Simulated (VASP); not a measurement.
# As in VASP: single point with PBE+D4

Aim: the single point of As with PBE+D4.

Program: VASP 6.6.1. These are calculated values, not measurements. Logs are shortened: lines on timing, memory, paths and dates and some standing lists are left out, and cuts for length are marked.

**1. The cell of the first run**

The cell holds a sheet with vacuum, 2 atoms: a = 3.566 Å, b = 3.566 Å, c = 26.600 Å, α = 90.00°, β = 90.00°, γ = 120.00°.

**2. Single point, PBE+D4**

The input, INCAR:

```
ALGO     = Normal         # electronic algorithm
DIPOL    = 0.5 0.5 0.289
EDIFF    = 1E-6           # SCF threshold, eV
ENCUT    = 400            # plane-wave cutoff, eV
GGA      = PE             # functional
GGA_COMPAT= False        
IDIPOL   = 3            
ISIF     = 2              # what is computed and relaxed
ISMEAR   = 0              # smearing method
IVDW     = 13             # dispersion correction
LASPH    = True           # aspherical terms in the spheres
LCHARG   = False          # write CHGCAR
LDIPOL   = True         
LREAL    = False          # projectors in reciprocal space
LWAVE    = False          # write WAVECAR
NBANDS   = 12             # bands
NELM     = 120            # most SCF steps
NELMDL   = -8           
PREC     = Accurate       # precision mode
SIGMA    = 0.03           # smearing width, eV
```

The input, KPOINTS:

```
k-points
0
Gamma
  12 12 1
```

The input, POSCAR:

```
As
1.0
    3.5655719225      0.0000000000      0.0000000000
   -1.7827859612      3.0878758639      0.0000000000
    0.0000000000      0.0000000000     26.6000000028
As
2
Direct
    0.3333333333      0.6666666667      0.2631778897
    0.6666666667      0.3333333333      0.3157694786
```

Potentials or basis: VASP PAW PBE potentials, release 64 (As).

Launch:

```
cat potpaw_PBE.64/As/POTCAR > POTCAR
mpirun -np 1 vasp_std > vasp.out
```

OUTCAR:

```text
EDIFF = 1E-6
   ENCUT = 400
   GGA = PE
   ISIF = 2
   ISMEAR = 0
   IVDW = 13
   LASPH = True
   LREAL = False
   NELM = 120
   NELMDL = -8
   PREC = Accurate

 ion  position               nearest neighbor table
   1  0.333  0.667  0.263-   2 2.49   2 2.49   2 2.49
   2  0.667  0.333  0.316-   1 2.49   1 2.49   1 2.49

  LATTYP: Found a hexagonal cell.
 ALAT       =     3.5655719225
 C/A-ratio  =     7.4602337524

  Lattice vectors:

 A1 = (   3.5655719225,   0.0000000000,   0.0000000000)
 A2 = (  -1.7827859612,   3.0878758639,   0.0000000000)
 A3 = (   0.0000000000,   0.0000000000,  26.6000000028)

Analysis of symmetry for initial positions (statically):
=====================================================================
 Subroutine PRICEL returns:
 Original cell was already a primitive cell.

 Routine SETGRP: Setting up the symmetry group for a
 hexagonal supercell.

 Subroutine GETGRP returns: Found 12 space group operations
 (whereof  6 operations were pure point group operations)
 out of a pool of 24 trial point group operations.

The static configuration has the point symmetry C_3v.
 The point group associated with its full space group is D_3d.

Analysis of symmetry for dynamics (positions and initial velocities):
=====================================================================
 Subroutine PRICEL returns:
 Original cell was already a primitive cell.

 Routine SETGRP: Setting up the symmetry group for a
 hexagonal supercell.

 Subroutine GETGRP returns: Found 12 space group operations
 (whereof  6 operations were pure point group operations)
 out of a pool of 24 trial point group operations.

The dynamic configuration has the point symmetry C_3v.
 The point group associated with its full space group is D_3d.

 Subroutine INISYM returns: Found 12 space group operations
 (whereof  6 operations are pure point group operations),
 and found     1 'primitive' translations

----------------------------------------------------------------------------------------

                                     Primitive cell

  volume of cell :     292.8672

  direct lattice vectors                    reciprocal lattice vectors
     3.565571923  0.000000000  0.000000000     0.280459915  0.161923608  0.000000000
    -1.782785961  3.087875864  0.000000000     0.000000000  0.323847215  0.000000000
     0.000000000  0.000000000 26.600000003     0.000000000  0.000000000  0.037593985

  length of vectors
     3.565571923  3.565571922 26.600000003     0.323847215  0.323847215  0.037593985

  position of ions in fractional coordinates (direct lattice)
     0.333333333  0.666666667  0.263177890
     0.666666667  0.333333333  0.315769479

  ion indices of the primitive-cell ions
   primitive index   ion index
                 1           1
                 2           2

----------------------------------------------------------------------------------------

 KPOINTS: k-points

Automatic generation of k-mesh.
 Grid dimensions read from file:
 generate k-points for:   12   12    1

 Generating k-lattice:

  Cartesian coordinates                     Fractional coordinates (reciprocal lattice)
     0.023371660  0.013493634  0.000000000     0.083333333  0.000000000  0.000000000
     0.000000000  0.026987268  0.000000000     0.000000000  0.083333333  0.000000000
     0.000000000  0.000000000  0.037593985     0.000000000  0.000000000  1.000000000

  Length of vectors
     0.026987268  0.026987268  0.037593985

  Shift w.r.t. Gamma in fractional coordinates (k-lattice)
     0.000000000  0.000000000  0.000000000

 Subroutine IBZKPT returns following result:
 ===========================================

 Found     19 irreducible k-points:

 Following reciprocal coordinates:
            Coordinates               Weight
  0.000000  0.000000  0.000000      1.000000
  0.083333  0.000000  0.000000      6.000000
  0.166667  0.000000  0.000000      6.000000
  0.250000  0.000000  0.000000      6.000000
  0.333333  0.000000  0.000000      6.000000
  0.416667  0.000000  0.000000      6.000000
[... 11 lines left out ...]
  0.333333  0.250000  0.000000     12.000000
  0.333333  0.333333  0.000000      2.000000
   k-points           NKPTS =     19   k-points in BZ     NKDIM =     19   number of bands    NBANDS=     12
   number of dos      NEDOS =    301   number of ions     NIONS =      2
   total plane-waves  NPLWV = 103680
   dimension x,y,z NGX =    24 NGY =   24 NGZ =  180
   dimension x,y,z NGXF=    48 NGYF=   48 NGZF=  360
   ions per type =               2
   NGX,Y,Z   is equivalent  to a cutoff of  11.19, 11.19, 11.25 a.u.
   NGXF,Y,Z  is equivalent  to a cutoff of  22.38, 22.38, 22.50 a.u.
 SYSTEM =  unknown system
   PREC   = accura    normal or accurate (medium, high low for compatibility)
   ISTART =      0    job   : 0-new  1-cont  2-samecut
   ICHARG =      2    charge: 1-file 2-atom 10-const
   ISPIN  =      1    spin polarized calculation?
   LNONCOLLINEAR =      F non collinear calculations
   LSORBIT =      F    spin-orbit coupling
   LASPH  =      T    aspherical Exc in radial PAW
   ENCUT  =  400.0 eV  29.40 Ry    5.42 a.u.   5.81  5.81 43.38*2*pi/ulx,y,z
   NELM   =    120;   NELMIN=  2; NELMDL= -8     # of ELM steps
   EDIFF  = 0.1E-05   stopping-criterion for ELM
   LREAL  =      F    real-space projection
   EDIFFG = 0.1E-04   stopping-criterion for IOM
   NSW    =      0    number of steps for IOM
   IBRION =     -1    ionic relax: 0-MD 1-quasi-New 2-CG
   NFREE  =      0    steps in history (QN), initial steepest desc. (CG)
   ISIF   =      2    stress and relaxation
   ISYM   =      2    0-nonsym 1-usesym 2-fastsym
   POTIM  = 0.5000    time-step for ionic-motion
   TEBEG  =    0.0;   TEEND  =   0.0 temperature during run
   PSTRESS=    0.0 pullay stress
   NELECT =      10.0000    total number of electrons
   NUPDOWN=      -1.0000    fix difference up-down
   EMIN   =  10.00;   EMAX   =-10.00  energy-range for DOS
   EFERMI =   0.00;   METHOD = LEGACY
   ISMEAR =     0;   SIGMA  =   0.03  broadening in eV -4-tet -1-fermi 0-gaus
   EFERMI_NEDOS =   21; number of points for ismear=-14 and -15
   IALGO  =     38    algorithm
   IMIX   =      4    mixing-type and parameters
     AMIX     =   0.40;   BMIX     =  1.00
     AMIX_MAG =   1.60;   BMIX_MAG =  1.00
  volume/ion in A,a.u.               =     146.43       988.18
  Fermi-wavevector in a.u.,A,eV,Ry     =   0.531110  1.003653  3.837904  0.282078
  Thomas-Fermi vector in A             =   1.553983
   LORBIT       =      0    0 simple, 1 ext, 2 COOP (PROOUT), +10 PAW based schemes
   GGA     = PE    functional components
   LHFCALC =     F    Hartree Fock is set to
   AEXX    =    0.0000 exact exchange contribution
   IVDW    =    13    specifies the selected vdW correction
   LEPSILON=     F    determine dielectric tensor
   LRPA    =     F    only Hartree local field effects (RPA)
 non-spin polarized calculation
 Gauss-broadening in eV      SIGMA  =   0.03
  energy-cutoff  :      400.00
  volume of cell :      292.87
 maximum number of plane-waves:      5360
 NGX is ok and might be reduce to    24

 dipolmoment           0.000000      0.000000     -0.000005 electrons x Angstroem

 number of electron      10.0000000 magnetization

 dipolmoment           0.000000      0.000000      0.000000 electrons x Angstroem

 Free energy of the ion-electron system (eV)
  ---------------------------------------------------
  ext. energy  EPLUGINS =         0.00000000
  ---------------------------------------------------
  free energy    TOTEN  =        -9.32667753 eV

  energy without entropy =       -9.32667753  energy(sigma->0) =       -9.32667753

 E-fermi :  -3.6459     XC(G=0):  -1.9882

 val. band max:       -3.8253426169   @ k =   0.0000   0.0000   0.0000
 cond. band min:      -2.2893419492   @ k =   0.3333   0.0000   0.0000
 fundamental gap:      1.5360006677
 Fermi energy:        -3.6459445254

 k-point     1 :       0.0000    0.0000    0.0000
  band No.  band energies     occupation
      1     -17.5439      2.00000
      2     -11.1310      2.00000
      3      -4.5466      2.00000
      4      -3.8253      2.00000
      5      -3.8253      2.00000
      6      -1.7754      0.00000
      7      -0.3065      0.00000
      8      -0.3065      0.00000
      9       0.9177      0.00000
     10       1.1758      0.00000
     11       1.6066      0.00000
     12       1.9090      0.00000

 k-point     2 :       0.0833    0.0000    0.0000
  band No.  band energies     occupation
      1     -17.4488      2.00000
      2     -11.1108      2.00000
      3      -4.7458      2.00000
      4      -4.4971      2.00000
      5      -4.0416      2.00000
      6      -1.1762      0.00000
      7      -0.4045      0.00000
      8      -0.0885      0.00000
      9       1.0599      0.00000
     10       1.2888      0.00000
     11       1.7161      0.00000
     12       2.0222      0.00000

 k-point     3 :       0.1667    0.0000    0.0000
  band No.  band energies     occupation
      1     -17.1663      2.00000
      2     -11.0980      2.00000
      3      -6.1244      2.00000
      4      -4.5186      2.00000
      5      -4.3853      2.00000
      6      -1.5754      0.00000
      7       0.3066      0.00000
      8       0.3329      0.00000
      9       1.4081      0.00000
     10       1.6434      0.00000
     11       2.0417      0.00000
     12       2.3498      0.00000

 k-point     4 :       0.2500    0.0000    0.0000
  band No.  band energies     occupation
      1     -16.7063      2.00000
      2     -11.2598      2.00000
      3      -7.1883      2.00000
      4      -5.0208      2.00000
      5      -4.3649      2.00000
      6      -2.1501      0.00000
      7       0.4895      0.00000
      8       0.6267      0.00000
      9       1.7560      0.00000
     10       2.1726      0.00000
     11       2.5791      0.00000
     12       2.8578      0.00000

 k-point     5 :       0.3333    0.0000    0.0000
  band No.  band energies     occupation
      1     -16.0950      2.00000
      2     -11.8022      2.00000
      3      -7.6244      2.00000
      4      -5.4274      2.00000
      5      -4.6856      2.00000
      6      -2.2893      0.00000
      7      -0.0413      0.00000
      8       0.7147      0.00000
      9       2.4392      0.00000
     10       2.6464      0.00000
     11       3.2530      0.00000
     12       3.6042      0.00000
[... 153 lines left out ...]
      1     -14.7299      2.00000
      2     -13.1766      2.00000
      3      -7.7349      2.00000
      4      -6.4116      2.00000
      5      -5.5214      2.00000
      6      -1.2710      0.00000
      7      -0.1675      0.00000
      8       0.2904      0.00000
      9       2.9008      0.00000
     10       4.8329      0.00000
     11       4.9508      0.00000
     12       5.1811      0.00000

 k-point    17 :       0.2500    0.2500    0.0000
  band No.  band energies     occupation
      1     -15.1853      2.00000
      2     -12.6024      2.00000
      3      -7.7077      2.00000
      4      -6.9180      2.00000
      5      -4.9849      2.00000
      6      -1.3068      0.00000
      7      -0.4077      0.00000
      8       1.1062      0.00000
      9       3.6461      0.00000
     10       3.6557      0.00000
     11       4.2708      0.00000
     12       4.5720      0.00000

 k-point    18 :       0.3333    0.2500    0.0000
  band No.  band energies     occupation
      1     -14.5255      2.00000
      2     -13.2683      2.00000
      3      -8.1305      2.00000
      4      -6.4212      2.00000
      5      -5.4881      2.00000
      6      -1.7070      0.00000
      7       0.2030      0.00000
      8       0.8404      0.00000
      9       3.9103      0.00000
     10       4.4884      0.00000
     11       4.7085      0.00000
     12       5.2497      0.00000

 k-point    19 :       0.3333    0.3333    0.0000
  band No.  band energies     occupation
      1     -13.8788      2.00000
      2     -13.8788      2.00000
      3      -8.3721      2.00000
      4      -5.9331      2.00000
      5      -5.9331      2.00000
      6      -1.9637      0.00000
      7       0.7017      0.00000
      8       0.7017      0.00000
      9       4.2006      0.00000
     10       5.1542      0.00000
     11       5.1542      0.00000
     12       5.9274      0.00000

------------------------ aborting loop because EDIFF is reached ----------------------------------------

 vacuum level on the upper side and lower side of the slab       (xc-potential included)        -0.008        -0.008

  DFT-D4 for vdW energy calculation

  Edisp (eV):   -0.49514

  FORCE on cell =-STRESS in cart. coord.  units (eV):
  Direction    XX          YY          ZZ          XY          YZ          ZX
  --------------------------------------------------------------------------------------
  -------------------------------------------------------------------------------------
  Total       0.07385     0.07385     0.11634     0.00000     0.00000    -0.00000
  in kB       0.40400     0.40400     0.63645     0.00000     0.00000    -0.00000
  external pressure =        0.48 kB  Pullay stress =        0.00 kB

 VOLUME and BASIS-vectors are now :
 -----------------------------------------------------------------------------
  energy-cutoff  :      400.00
  volume of cell :      292.87
      direct lattice vectors                 reciprocal lattice vectors
     3.565571923  0.000000000  0.000000000     0.280459915  0.161923608  0.000000000
    -1.782785961  3.087875864  0.000000000     0.000000000  0.323847215  0.000000000
     0.000000000  0.000000000 26.600000003     0.000000000  0.000000000  0.037593985

 POSITION                                       TOTAL-FORCE (eV/Angst)
 -----------------------------------------------------------------------------------
     -0.00000      2.05858      7.00053         0.000000     -0.000000     -0.081067
      1.78279      1.02929      8.39947        -0.000000      0.000000      0.081067
 -----------------------------------------------------------------------------------
    total drift:                                0.000000     -0.000000      0.000003

  FREE ENERGIE OF THE ION-ELECTRON SYSTEM (eV)
  ---------------------------------------------------
  free  energy   TOTEN  =        -9.8218217869 eV

  energy  without entropy=       -9.8218217869  energy(sigma->0) =       -9.82182179

 vacuum level on the upper side and lower side of the slab         1.433         1.433
```

Run time: 56 s. Hardware: 1 thread of Intel Xeon 8481C, shared host; peak memory 0.3 GiB.

What came out:

- Free energy: -9.8218 eV
- Largest force: 0.081 eV/Å
- Band gap on the k mesh: 1.54 eV (least direct gap 2.05 eV)
- Dispersion energy per atom: -0.248 eV

Forces in eV/Å, atoms in the order of the input:
```
As   0.000  0.000 -0.081
As   0.000  0.000  0.081
```

Levels at points of the mesh, in eV from the valence-band top:
| k point | band 1 | band 2 | band 3 | band 4 | band 5 | band 6 | band 7 | band 8 | band 9 | band 10 |
| --- | --- | --- | --- | --- | --- | --- | --- | --- | --- | --- |
| (0.00, 0.00, 0.00) | -13.72 | -7.31 | -0.72 | 0.00 | 0.00 | 2.05 | 3.52 | 3.52 | 4.74 | 5.00 |
| (0.50, 0.00, 0.00) | -11.20 | -9.23 | -3.56 | -1.95 | -1.71 | 1.93 | 3.03 | 4.51 | 6.17 | 8.27 |
